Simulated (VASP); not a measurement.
Wanted: the native input for a VASP 6.6.1 run.

* Task: single point
* Functional: PBE
* Dispersion: D3(BJ)
* Potentials or basis: VASP PAW PBE potentials, release 64 (Si, N)
* Cutoff: 520 eV
* k mesh: 4 × 4 × 1
* Occupations: gaussian, width 0.05 eV
* Spin: no spin polarisation
* Dipole correction: yes
* Further INCAR settings: LREAL = Auto; ALGO = Normal; EDIFF = 1e-06; NBANDS = 52

The structure of Si8N lies in POSCAR:

```
Si8N
1.0
    7.6310340417      0.0000000000      0.0000000000
    0.0000000000      6.3129357835      0.0000000000
    0.0000000000      0.0000000000     23.0318711348
Si N
16 2
Direct
    0.0000000000      0.9369021389      0.1736723854
    0.5000000000      0.9369021389      0.1736723854
    0.0000000000      0.5630978611      0.1736723854
    0.5000000000      0.5630978611      0.1736723854
    0.2500000000      0.4369021389      0.2214950258
    0.7500000000      0.4369021389      0.2214950258
    0.2500000000      0.0630978611      0.2214950258
    0.7500000000      0.0630978611      0.2214950258
    0.2500000000      0.9332664455      0.3177235001
    0.7500000000      0.9332664455      0.3177235001
    0.2500000000      0.5667335545      0.3177235001
    0.7500000000      0.5667335545      0.3177235001
    0.0000000000      0.4266292811      0.3574121741
    0.5000000000      0.4266292811      0.3574121741
    0.0000000000      0.0733707189      0.3574121741
    0.5000000000      0.0733707189      0.3574121741
    0.2500000000      1.1766292811      0.5180591305
    0.2500000000      1.1766292811      0.5658190365
```

The input as run:

INCAR

```
PREC = Accurate ; ENCUT = 520
EDIFF = 1E-6 ; ISMEAR = 0
SIGMA = 0.05 ; LREAL = Auto
LASPH = T ; NELM = 100
ALGO = Normal ; ISIF = 2
LWAVE = F ; LCHARG = F
LDIPOL = T ; IDIPOL = 3
DIPOL = 0.5 0.5 0.298 ; GGA = PE
IVDW = 12 ; NBANDS = 52
```

KPOINTS

```
Automatic mesh
0
Gamma
  4 4 1
```

Potentials or basis: VASP PAW PBE potentials, release 64 (Si, N).

Launch:

```sh
$ cat potpaw_PBE.64/Si/POTCAR potpaw_PBE.64/N/POTCAR > POTCAR
$ mpirun -np 1 vasp_std > vasp.out
```

It gave:

The largest force is 2.151 eV/Å. The band gap on the k mesh is zero (bands 37 and 38 overlap by 0.36 eV). The dispersion energy per atom is -0.236 eV.

Caveat: the standard files for N, O and F lose accuracy on very short bonds.

Run time: 19 min on 1 thread of AMD EPYC 7R13 Processor (Zen 3), on a shared host, peak memory 1.1 GiB.
